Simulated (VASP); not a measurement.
MgO:

```
CELL_PARAMETERS angstrom
0.00000 2.12680 2.12680
2.12680 0.00000 2.12680
2.12680 2.12680 0.00000
ATOMIC_POSITIONS crystal
Mg 0.00000 0.00000 0.00000
O 0.50000 0.50000 0.50000
```

Base run:

```yaml
Program: VASP 6.6.1
Functional: PBE
Potentials_or_basis: VASP PAW PBE potentials, release 64 (Mg, O)
Cutoff: 600 eV
k_mesh: 11 × 11 × 11
Occupations: fermi-dirac, width 0.01 eV
Spin: no spin polarisation
```

Its results: band gap on the k mesh 4.45 eV; pressure -1.0 GPa.

Question: The run is repeated on the same cell with these changes: functional from PBE to LDA; potentials or basis from VASP PAW PBE potentials, release 64 (Mg, O) to VASP PAW LDA potentials, release 64 (Mg, O). What comes out?

Answer: Band gap on the k mesh 4.38 eV; pressure -12.0 GPa.

Caveats: the cell stands under tension (at least some runs).

Wall times with 2 atoms in the input: PBE single point, 12 s; LDA single point, 16 s. They ran on one MPI rank of Intel Xeon 8259CL. This isn't a like-for-like benchmark. The hosts were shared with other jobs, which can slow a run.
